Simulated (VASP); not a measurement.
# BiP3S2 (P4mm) in VASP: single point with PBE

Aim: the single point of BiP3S2 with PBE.

Everything below comes from runs of VASP 6.6.1. Logs are shortened: lines on timing, memory, paths and dates and some standing lists are left out, and cuts for length are marked.

### 1 The cell of the first run

Symmetry: P4mm, No. 99, tetragonal system. The conventional cell has a = 3.432 Å, b = 3.432 Å, c = 9.840 Å, α = 90.00°, β = 90.00°, γ = 90.00°. Bi (site symmetry 4mm) has 5 S at 2.91 to 2.98 Å and 4 P at 3.35 Å and 4 Bi at 3.43 Å within 3.8 Å. Within 3.2 Å of P (site symmetry 2mm) lie 4 P at 2.43 Å and 2 S at 2.74 Å. P (site symmetry 4mm) has 4 S at 2.50 Å and 4 Bi at 3.35 Å and 4 P at 3.43 Å within 3.5 Å. S (site symmetry 4mm) has 4 P at 2.50 Å and 1 Bi at 2.91 Å within 3.3 Å. S (site symmetry 4mm) has 4 P at 2.74 Å and 4 Bi at 2.98 Å and 4 S at 3.43 Å within 3.6 Å.

The cell was generated, and may not be a known phase.

### 2 Single point, PBE

Contents of INCAR:

```
PREC = Accurate
ENCUT = 500
EDIFF = 1E-6
ISMEAR = 0
SIGMA = 0.2
LREAL = False
LASPH = True
NELM = 120
ALGO = Normal
ISIF = 2
LWAVE = False
LCHARG = False
GGA = PE
NBANDS = 30
GGA_COMPAT = False
```

Contents of KPOINTS:

```
Automatic mesh
0
Gamma
  4 4 2
```

Contents of POSCAR:

```
BiP3S2
1.0
    3.4321811933      0.0000000000      0.0000000000
    0.0000000000      3.4321811933      0.0000000000
    0.0000000000      0.0000000000      9.8398990604
Bi P S
1 3 2
Direct
    0.5000000000      0.5000000000      0.5946141462
    0.5000000000      0.0000000000      0.9876397097
    0.0000000000      0.5000000000      0.9876397097
    0.0000000000      0.0000000000      0.3605292535
    0.5000000000      0.5000000000      0.2984490435
    0.0000000000      0.0000000000      0.7711281675
```

Potentials or basis: VASP PAW PBE potentials, release 64 (Bi_d, P, S).

Command:

```sh
$ cat potpaw_PBE.64/Bi_d/POTCAR potpaw_PBE.64/P/POTCAR potpaw_PBE.64/S/POTCAR > POTCAR
$ mpirun -np 1 vasp_std > vasp.out
```

OUTCAR:

```text
PREC = Accurate
   ENCUT = 500
   EDIFF = 1E-6
   ISMEAR = 0
   LREAL = False
   LASPH = True
   NELM = 120
   ISIF = 2
   GGA = PE

 ion  position               nearest neighbor table
   1  0.500  0.500  0.595-   5 2.91   6 2.98   6 2.98   6 2.98   6 2.98   4 3.35   4 3.35   4 3.35
                             4 3.35
   2  0.500  0.000  0.988-   3 2.43   3 2.43   3 2.43   3 2.43   6 2.74   6 2.74
   3  0.000  0.500  0.988-   2 2.43   2 2.43   2 2.43   2 2.43   6 2.74   6 2.74
   4  0.000  0.000  0.361-   5 2.50   5 2.50   5 2.50   5 2.50   1 3.35   1 3.35   1 3.35   1 3.35

   5  0.500  0.500  0.298-   4 2.50   4 2.50   4 2.50   4 2.50   1 2.91
   6  0.000  0.000  0.771-   2 2.74   3 2.74   3 2.74   2 2.74   1 2.98   1 2.98   1 2.98   1 2.98

  LATTYP: Found a simple tetragonal cell.
 ALAT       =     3.4321811933
 C/A-ratio  =     2.8669520944

  Lattice vectors:

 A1 = (   3.4321811933,   0.0000000000,   0.0000000000)
 A2 = (   0.0000000000,   3.4321811933,   0.0000000000)
 A3 = (   0.0000000000,   0.0000000000,   9.8398990604)

Analysis of symmetry for initial positions (statically):
=====================================================================
 Subroutine PRICEL returns:
 Original cell was already a primitive cell.

 Routine SETGRP: Setting up the symmetry group for a
 simple tetragonal supercell.

 Subroutine GETGRP returns: Found  8 space group operations
 (whereof  8 operations were pure point group operations)
 out of a pool of 16 trial point group operations.

The static configuration has the point symmetry C_4v.

Analysis of symmetry for dynamics (positions and initial velocities):
=====================================================================
 Subroutine PRICEL returns:
 Original cell was already a primitive cell.

 Routine SETGRP: Setting up the symmetry group for a
 simple tetragonal supercell.

 Subroutine GETGRP returns: Found  8 space group operations
 (whereof  8 operations were pure point group operations)
 out of a pool of 16 trial point group operations.

The dynamic configuration has the point symmetry C_4v.

 Subroutine INISYM returns: Found  8 space group operations
 (whereof  8 operations are pure point group operations),
 and found     1 'primitive' translations

----------------------------------------------------------------------------------------

                                     Primitive cell

  volume of cell :     115.9127

  direct lattice vectors                    reciprocal lattice vectors
     3.432181193  0.000000000  0.000000000     0.291359909  0.000000000  0.000000000
     0.000000000  3.432181193  0.000000000     0.000000000  0.291359909  0.000000000
     0.000000000  0.000000000  9.839899060     0.000000000  0.000000000  0.101627059

  length of vectors
     3.432181193  3.432181193  9.839899060     0.291359909  0.291359909  0.101627059

  position of ions in fractional coordinates (direct lattice)
     0.500000000  0.500000000  0.594614146
     0.500000000  0.000000000  0.987639710
     0.000000000  0.500000000  0.987639710
     0.000000000  0.000000000  0.360529253
     0.500000000  0.500000000  0.298449043
     0.000000000  0.000000000  0.771128168

  ion indices of the primitive-cell ions
   primitive index   ion index
                 1           1
                 2           2
                 3           3
                 4           4
                 5           5
                 6           6

----------------------------------------------------------------------------------------

 KPOINTS: Automatic mesh

Automatic generation of k-mesh.
 Grid dimensions read from file:
 generate k-points for:    4    4    2

 Generating k-lattice:

  Cartesian coordinates                     Fractional coordinates (reciprocal lattice)
     0.072839977  0.000000000  0.000000000     0.250000000  0.000000000  0.000000000
     0.000000000  0.072839977  0.000000000     0.000000000  0.250000000  0.000000000
     0.000000000  0.000000000  0.050813529     0.000000000  0.000000000  0.500000000

  Length of vectors
     0.072839977  0.072839977  0.050813529

  Shift w.r.t. Gamma in fractional coordinates (k-lattice)
     0.000000000  0.000000000  0.000000000

 Subroutine IBZKPT returns following result:
 ===========================================

 Found     12 irreducible k-points:

 Following reciprocal coordinates:
            Coordinates               Weight
  0.000000  0.000000  0.000000      1.000000
  0.250000  0.000000  0.000000      4.000000
  0.500000  0.000000  0.000000      2.000000
  0.250000  0.250000  0.000000      4.000000
  0.500000  0.250000  0.000000      4.000000
  0.500000  0.500000  0.000000      1.000000
  0.000000  0.000000  0.500000      1.000000
  0.250000  0.000000  0.500000      4.000000
  0.500000  0.000000  0.500000      2.000000
  0.250000  0.250000  0.500000      4.000000
  0.500000  0.250000  0.500000      4.000000
  0.500000  0.500000  0.500000      1.000000
   k-points           NKPTS =     12   k-points in BZ     NKDIM =     12   number of bands    NBANDS=     30
   number of dos      NEDOS =    301   number of ions     NIONS =      6
   total plane-waves  NPLWV =  56448
   dimension x,y,z NGX =    28 NGY =   28 NGZ =   72
   dimension x,y,z NGXF=    56 NGYF=   56 NGZF=  144
   ions per type =               1   3   2
   NGX,Y,Z   is equivalent  to a cutoff of  13.56, 13.56, 12.16 a.u.
   NGXF,Y,Z  is equivalent  to a cutoff of  27.12, 27.12, 24.33 a.u.
 SYSTEM =  unknown system
   PREC   = accura    normal or accurate (medium, high low for compatibility)
   ISTART =      0    job   : 0-new  1-cont  2-samecut
   ICHARG =      2    charge: 1-file 2-atom 10-const
   ISPIN  =      1    spin polarized calculation?
   LNONCOLLINEAR =      F non collinear calculations
   LSORBIT =      F    spin-orbit coupling
   LASPH  =      T    aspherical Exc in radial PAW
   ENCUT  =  500.0 eV  36.75 Ry    6.06 a.u.   6.26  6.26 17.94*2*pi/ulx,y,z
   NELM   =    120;   NELMIN=  2; NELMDL= -5     # of ELM steps
   EDIFF  = 0.1E-05   stopping-criterion for ELM
   LREAL  =      F    real-space projection
   EDIFFG = 0.1E-04   stopping-criterion for IOM
   NSW    =      0    number of steps for IOM
   IBRION =     -1    ionic relax: 0-MD 1-quasi-New 2-CG
   NFREE  =      0    steps in history (QN), initial steepest desc. (CG)
   ISIF   =      2    stress and relaxation
   ISYM   =      2    0-nonsym 1-usesym 2-fastsym
   POTIM  = 0.5000    time-step for ionic-motion
   TEBEG  =    0.0;   TEEND  =   0.0 temperature during run
   PSTRESS=    0.0 pullay stress
   NELECT =      42.0000    total number of electrons
   NUPDOWN=      -1.0000    fix difference up-down
   EMIN   =  10.00;   EMAX   =-10.00  energy-range for DOS
   EFERMI =   0.00;   METHOD = LEGACY
   ISMEAR =     0;   SIGMA  =   0.20  broadening in eV -4-tet -1-fermi 0-gaus
   EFERMI_NEDOS =   21; number of points for ismear=-14 and -15
   IALGO  =     38    algorithm
   IMIX   =      4    mixing-type and parameters
     AMIX     =   0.40;   BMIX     =  1.00
     AMIX_MAG =   1.60;   BMIX_MAG =  1.00
  volume/ion in A,a.u.               =      19.32       130.37
  Fermi-wavevector in a.u.,A,eV,Ry     =   1.167117  2.205531 18.533327  1.362161
  Thomas-Fermi vector in A             =   2.303621
   LORBIT       =      0    0 simple, 1 ext, 2 COOP (PROOUT), +10 PAW based schemes
   GGA     = PE    functional components
   LHFCALC =     F    Hartree Fock is set to
   AEXX    =    0.0000 exact exchange contribution
   IVDW    =     0    specifies the selected vdW correction
   LEPSILON=     F    determine dielectric tensor
   LRPA    =     F    only Hartree local field effects (RPA)
 non-spin polarized calculation
 Gauss-broadening in eV      SIGMA  =   0.20
  energy-cutoff  :      500.00
  volume of cell :      115.91
 maximum number of plane-waves:      2956
 NGX is ok and might be reduce to    28

 number of electron      42.0000000 magnetization

 Free energy of the ion-electron system (eV)
  ---------------------------------------------------
  ext. energy  EPLUGINS =         0.00000000
  ---------------------------------------------------
  free energy    TOTEN  =       -25.65363485 eV

  energy without entropy =      -25.58968047  energy(sigma->0) =      -25.62165766

 E-fermi :   7.5001     XC(G=0): -10.4821

 val. band max:        7.3331040230   @ k =   0.2500   0.2500   0.0000
 cond. band min:       7.5346052210   @ k =   0.0000   0.0000   0.5000
 fundamental gap:      0.2015011979
 Fermi energy:         7.5000617942

 k-point     1 :       0.0000    0.0000    0.0000
  band No.  band energies     occupation
      1     -15.7893      2.00000
      2     -15.7768      2.00000
      3     -15.6784      2.00000
      4     -15.6784      2.00000
      5     -15.5783      2.00000
      6      -8.3514      2.00000
[... 22 lines left out ...]
     29      11.9378      0.00000
     30      13.8812      0.00000

 k-point     2 :       0.2500    0.0000    0.0000
  band No.  band energies     occupation
      1     -15.7825      2.00000
      2     -15.7119      2.00000
      3     -15.6955      2.00000
      4     -15.6753      2.00000
      5     -15.6042      2.00000
      6      -7.7204      2.00000
[... 22 lines left out ...]
     29      11.7737      0.00000
     30      12.9407      0.00000

 k-point     3 :       0.5000    0.0000    0.0000
  band No.  band energies     occupation
      1     -15.7785      2.00000
      2     -15.7446      2.00000
      3     -15.6722      2.00000
      4     -15.6300      2.00000
      5     -15.6115      2.00000
      6      -6.5469      2.00000
[... 286 lines left out ...]
     29      12.9957      0.00000
     30      13.5196      0.00000

 k-point    12 :       0.5000    0.5000    0.5000
  band No.  band energies     occupation
      1     -15.7313      2.00000
      2     -15.7313      2.00000
      3     -15.7019      2.00000
      4     -15.6953      2.00000
      5     -15.5129      2.00000
      6      -5.5765      2.00000
[... 22 lines left out ...]
     29      12.7443      0.00000
     30      16.4250      0.00000

------------------------ aborting loop because EDIFF is reached ----------------------------------------

  FORCE on cell =-STRESS in cart. coord.  units (eV):
  Direction    XX          YY          ZZ          XY          YZ          ZX
  --------------------------------------------------------------------------------------
  -------------------------------------------------------------------------------------
  Total       -0.0711880     -0.0711880      0.3328565      0.0000000      0.0000000     -0.0000000
  in kB       -0.9839808     -0.9839808      4.6008336      0.0000000      0.0000000     -0.0000000
  external PRESSURE =       0.8776240 kB  Pullay stress =       0.0000000 kB

 VOLUME and BASIS-vectors are now :
 -----------------------------------------------------------------------------
  energy-cutoff  :      500.00
  volume of cell :      115.91
      direct lattice vectors                 reciprocal lattice vectors
     3.432181193  0.000000000  0.000000000     0.291359909  0.000000000  0.000000000
     0.000000000  3.432181193  0.000000000     0.000000000  0.291359909  0.000000000
     0.000000000  0.000000000  9.839899060     0.000000000  0.000000000  0.101627059

 POSITION                                       TOTAL-FORCE (eV/Angst)
 -----------------------------------------------------------------------------------
      1.71609      1.71609      5.85094        -0.000000     -0.000000      0.061878
      1.71609      0.00000      9.71828        -0.000000      0.000000     -0.046174
      0.00000      1.71609      9.71828        -0.000000      0.000000     -0.046174
      0.00000      0.00000      3.54757         0.000000      0.000000     -0.054760
      1.71609      1.71609      2.93671        -0.000000     -0.000000      0.043019
      0.00000      0.00000      7.58782        -0.000000      0.000000      0.042210
 -----------------------------------------------------------------------------------
    total drift:                                0.000000     -0.000000     -0.000742

  FREE ENERGIE OF THE ION-ELECTRON SYSTEM (eV)
  ---------------------------------------------------
  free  energy   TOTEN  =       -25.6536348473 eV

  energy  without entropy=      -25.5896804662  energy(sigma->0) =      -25.62165766
```

Run time: 39 s. Hardware: 1 thread of Intel Xeon 8481C, shared host; peak memory 0.24 GiB.

What came out:

- Free energy: -25.6536 eV
- Pressure: 0.1 GPa
- Largest force: 0.062 eV/Å
- Band gap on the k mesh: zero (bands 21 and 22 overlap by 1.37 eV)

Forces on the atoms (eV/Å):
```
Bi   0.000  0.000  0.062
P    0.000  0.000 -0.046
P    0.000  0.000 -0.046
P    0.000  0.000 -0.055
S    0.000  0.000  0.043
S    0.000  0.000  0.042
```

Stress tensor (GPa, compression positive):
```
-0.10  0.00  0.00
 0.00 -0.10  0.00
 0.00  0.00  0.46
```

Caveat: the k points lie up to 0.46 Å⁻¹ apart, too coarse for converged energies and pressures of a metal; spin-orbit coupling is left out, which moves the levels of the heavy elements; this functional lacks dispersion, which binds layers or chains, so the pressure and a relaxed spacing across them are unreliable.

The gap in the log of VASP goes by the Fermi energy; the results here count the filled bands.